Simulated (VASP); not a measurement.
Write the native input for VASP 6.6.1 that does the following.

- Task: single point
- Functional: PBE
- Potentials or basis: VASP PAW PBE potentials, release 64 (Nb_sv, W_sv, S)
- Cutoff: 500 eV
- k mesh: 6 × 6 × 2
- Occupations: gaussian, width 0.1 eV
- Spin: no spin polarisation
- Dipole correction: no
- Further INCAR settings: ALGO = Normal; EDIFF = 1e-06; NBANDS = 34

The structure of NbWS4 lies in POSCAR:

```
NbWS4
1.0
    3.2666639660      0.0000000000      0.0000000000
   -1.6333319830      2.8290139802      0.0000000000
    0.0000000000      0.0000000000     13.6619920711
Nb W S
1 1 4
Direct
    0.0000000000      0.0000000000      0.5000000000
    0.0000000000      0.0000000000      0.0000000000
    0.6666666667      0.3333333333      0.1128679230
    0.6666666667      0.3333333333      0.8871320770
    0.3333333333      0.6666666667      0.3835917189
    0.3333333333      0.6666666667      0.6164082811
```

The cell was generated, and may not be a known phase.

These files were run (other wordings do the same):

INCAR

```
SYSTEM = NbWS4
ALGO     = Normal         ! electronic algorithm
EDIFF    = 1E-6           ! SCF threshold, eV
ENCUT    = 500            ! plane-wave cutoff, eV
GGA      = PE             ! functional
GGA_COMPAT= .False.      
ISIF     = 2              ! what is computed and relaxed
ISMEAR   = 0              ! smearing method
LASPH    = .True.         ! aspherical terms in the spheres
LCHARG   = .True.         ! write CHGCAR
LELF     = .True.         ! ELF
LREAL    = .False.        ! projectors in reciprocal space
LVHAR    = .True.       
LWAVE    = .False.        ! write WAVECAR
NBANDS   = 34             ! bands
NELM     = 120            ! most SCF steps
PREC     = Accurate       ! precision mode
SIGMA    = 0.1            ! smearing width, eV
```

KPOINTS

```
k-points
0
Gamma
  6 6 2
  0 0 0
```

Potentials or basis: VASP PAW PBE potentials, release 64 (Nb_sv, W_sv, S).

The run is started by

```sh
$ cat potpaw_PBE.64/Nb_sv/POTCAR potpaw_PBE.64/W_sv/POTCAR potpaw_PBE.64/S/POTCAR > POTCAR
$ mpirun -np 1 vasp_std > vasp.out
```

It gave:

- Pressure: -0.2 GPa
- Largest force: 0.033 eV/Å
- Band gap on the k mesh: zero (an odd number of electrons rules out a gap without spin polarisation)

Caveat: the k points lie up to 0.37 Å⁻¹ apart, too coarse for converged energies and pressures of a metal; spin-orbit coupling is left out, which moves the levels of the heavy elements; this functional lacks dispersion, which binds layers or chains, so the pressure and a relaxed spacing across them are unreliable; an odd number of electrons without spin polarisation forces a metal; a magnetic or distorted state may lie lower.

It used 69 s of CPU time on 1 thread of Intel Xeon 8481C (shared host).
